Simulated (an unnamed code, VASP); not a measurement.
# HgTe: VASP beside the unnamed code

```xyz
2
Lattice="0.0000 3.1489 3.1489 3.1489 0.0000 3.1489 3.1489 3.1489 0.0000" Properties=species:S:1:pos:R:3 pbc="T T T"
Hg    0.0000    0.0000    0.0000
Te    4.7233    4.7233    4.7233
```

Alike in both runs: task single point; functional r2SCAN0; k mesh 4 × 4 × 4; occupations fermi-dirac, width 0.05 eV; no spin polarisation.

|  | VASP | unnamed code |
| --- | --- | --- |
| version | VASP 6.6.1 | unnamed code |
| potentials or method | VASP PAW PBE potentials, release 64 (Hg, Te) | unnamed-code PAW |
| plane-wave cutoff (eV) | 520 | 500 |
| valence electrons in the cell | 18 | 36 |

VASP gave:

| Item | Value |
| --- | --- |
| gap on the k mesh at the Fermi level (eV) | 1.07 |
| least direct gap on the mesh (eV) | 1.07 |
| pressure (GPa) | 6.1 |

**Question.** Which values does the unnamed code return?

**Answer.** gap on the k mesh at the Fermi level (eV): 1.09; least direct gap on the mesh (eV): 1.09; pressure (GPa): 6.3.

VASP's potentials were made for PBE, not for r2SCAN0. VASP's potentials hold 18 valence electrons a cell and the unnamed code's 36, so a difference there can come from the potentials and not from the codes.

The k mesh is coarse, so the values compare programs but aren't converged. Neither program's run includes spin-orbit coupling.

How long it took:

- unnamed code: 20 s of wall time on 2 threads of an Arm Neoverse V2, started by `dft run input.yaml --threads 2 --pin off --max-ram 5632MiB --backend cpu --events-out ev --progress --plain --runs-dir out`.

Each run was timed once on a host shared with other jobs, which can slow it. A run may also have computed things that aren't shown. The unnamed code was a development build. These times show the scale of the cost.
